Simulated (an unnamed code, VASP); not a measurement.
# GaAs: VASP beside the unnamed code

```xyz
2
Lattice="0.0177 2.8403 2.8226 2.8403 0.0177 2.8226 2.8580 2.8580 0.0000" Properties=species:S:1:pos:R:3 pbc="T T T"
Ga    0.0000    0.0000    0.0048
As    1.4290    1.4290    1.4065
```

Change from the starting cell: strained cell.

Alike in both runs: functional PBEsol; k mesh 10 × 10 × 10; occupations gaussian, width 0.02 eV; no spin polarisation.

The unnamed code relaxed the structure, and its values are those at the end. VASP's run is a single point on that final structure, the one shown.

|  | VASP | unnamed code |
| --- | --- | --- |
| version | VASP 6.6.1 | unnamed code |
| potentials or method | VASP PAW PBE potentials, release 64 (Ga_d, As) | scalar-relativistic, plane waves, PAW |
| plane-wave cutoff (eV) | 500 | 420 |
| valence electrons in the cell | 18 | 28 |

```tsv
	VASP	unnamed code	unnamed code less VASP
gap on the k mesh at the Fermi level (eV)	0.36	0.35	-0.010
least direct gap on the mesh (eV)	0.36	0.35	-0.010
pressure (GPa)	-0.2	-0.3	-0.13
```

VASP's potentials were made for PBE, not for PBEsol, and the unnamed code warns of the same on its side. VASP's potentials hold 18 valence electrons a cell and the unnamed code's 28, so a difference there can come from the potentials and not from the codes. The unnamed code's warnings: stress scf threshold loose.

Time and hardware:

|  | VASP | unnamed code |
| --- | --- | --- |
| wall time | not given | 74 s |
| run on | 1 core | 3 threads |
| processor | Intel Xeon 8259CL | Intel Xeon at 2.6 GHz (Ice Lake) |
| launch command | `mpirun -np 1 vasp_std > vasp.out` | `dft run input.yaml --threads 3 --pin off --max-ram 6144MiB --backend cpu --events-out ev --progress --plain --runs-dir out` |

Each run was timed once on a shared host, so it is rough. The unnamed code's time covers its whole relaxation, of 4 steps. The unnamed code was a development build. These times show the scale of the cost.
